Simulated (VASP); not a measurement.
**PrScO: relaxation of cell and atoms with PBE**

PrScO:

```
CELL_PARAMETERS angstrom
4.42169 0.00000 0.00000
-2.21085 3.82930 0.00000
0.00000 0.00000 6.93279
ATOMIC_POSITIONS crystal
Pr 0.33333 0.66667 0.25000
Pr 0.66667 0.33333 0.75000
Sc 0.33333 0.66667 0.75000
Sc 0.66667 0.33333 0.25000
O 0.00000 0.00000 0.50000
O 0.00000 0.00000 0.00000
```

The cell was generated, and may not be a known phase.

```yaml
Program: VASP 6.6.1
Task: relaxation of cell and atoms
Functional: PBE
Potentials_or_basis: VASP PAW PBE potentials, release 64 (Pr_3, Sc_sv, O), 4f in core
Cutoff: 600 eV
k_mesh: 4 × 4 × 3
Occupations: gaussian, width 0.2 eV
Spin: no spin polarisation
Dipole_correction: no
Further_INCAR_settings: ALGO = Normal; EDIFF = 1e-07; IBRION = 2; EDIFFG = -0.08; NSW = 36; ISIF = 3
```

```json
{"Relaxed volume": "18.90 Å³/atom", "Relaxed cell": "a = 4.671 Å, b = 4.671 Å, c = 6.003 Å, α = 90.00°, β = 90.00°, γ = 120.00°", "Space group after relaxing (to 0.1 Å)": "P6_3/mmc (No. 194)", "Energy gained by relaxing": "225.5 meV/atom", "Ionic steps": "5", "Pressure after relaxing": "-0.3 GPa", "Band gap on the k mesh": "zero (bands 28 and 29 overlap by 0.20 eV)"}
```

Stress tensor (GPa, compression positive):
```
-0.65  0.00  0.00
 0.00 -0.65  0.00
 0.00  0.00  0.45
```

Step by step:
```csv
step,energy change (eV),largest force (eV/Å),pressure (GPa),volume (Å³)
1,0.0000,0.0000,0.24,117.39
2,-1.2372,0.0000,-1.93,117.05
3,-1.3338,0.0000,-1.58,116.66
4,-1.3362,0.0000,-1.48,116.59
5,-1.3532,0.0000,-0.28,113.41
```

Final structure:
```yaml
crystal:
  lattice:
    - [4.67070, 0.00000, 0.00000]
    - [-2.33535, 4.04495, 0.00000]
    - [0.00000, 0.00000, 6.00275]
  atoms:
    - { symbol: Pr, position: [0.33333, 0.66667, 0.25000] }
    - { symbol: Pr, position: [0.66667, 0.33333, 0.75000] }
    - { symbol: Sc, position: [0.33333, 0.66667, 0.75000] }
    - { symbol: Sc, position: [0.66667, 0.33333, 0.25000] }
    - { symbol: O, position: [0.00000, 0.00000, 0.50000] }
    - { symbol: O, position: [0.00000, 0.00000, 0.00000] }
```

Levels at points of the mesh, in eV from the Fermi level:
```
           k point  band 25  band 26  band 27  band 28  band 29  band 30  band 31  band 32
(0.00, 0.00, 0.00)    -1.55    -1.55    -1.46    -0.72     0.29     1.21     1.21     1.50
(0.50, 0.00, 0.00)    -1.23    -1.06    -0.76    -0.58    -0.07     0.20     0.28     0.29
```

Wall time 110 s on 1 thread of Intel(R) Xeon(R) 6975P-C (Granite Rapids), on a shared host, peak memory 0.28 GiB.

Caveat: the k points lie up to 0.39 Å⁻¹ apart in the final cell; spin-orbit coupling is left out, which moves the levels of the heavy elements; the 4f electrons are frozen in the core, so they carry no moment and show no levels; the run has no spin polarisation. Spin polarisation is off, so any magnetic state and its effect on volume and gap are missing.
